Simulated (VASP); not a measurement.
Te3Se, 4 atoms in the cell. Symmetry: Pm-3m, No. 221, cubic system. Conventional cell: a = 4.717 Å, b = 4.717 Å, c = 4.717 Å, α = 90.00°, β = 90.00°, γ = 90.00°. Te (site symmetry 4/mmm) has 8 Te at 3.34 Å and 4 Se at 3.34 Å within 4.4 Å. Se (site symmetry m-3m) has 12 Te at 3.34 Å within 4.4 Å. 

* Program: VASP 6.6.1
* Task: single point
* Functional: r2SCAN
* Potentials or basis: VASP PAW PBE potentials, release 64 (Te, Se)
* Cutoff: 550 eV
* k mesh: 10 × 10 × 10
* Occupations: gaussian, width 0.1 eV
* Spin: no spin polarisation
* Dipole correction: no
* Further INCAR settings: ALGO = Normal; EDIFF = 1e-06; NBANDS = 20

Potentials or basis: VASP PAW PBE potentials, release 64 (Te, Se).

Run with:

```console
$ cat potpaw_PBE.64/Te/POTCAR potpaw_PBE.64/Se/POTCAR > POTCAR
$ cp INCAR.step1 INCAR
$ mpirun -np 1 vasp_std > vasp.out
$ cp INCAR.step2 INCAR
$ mpirun -np 1 vasp_std > vasp.out
```

Hardware: 1 thread of Oxide Virtual Turin-like Processor, with other jobs on the host.

Question: How long does it take, and how much memory?

Answer: Run time: 4.9 min on 1 thread of Oxide Virtual Turin-like Processor (shared host), peak memory 0.26 GiB. Counts: k points 56.
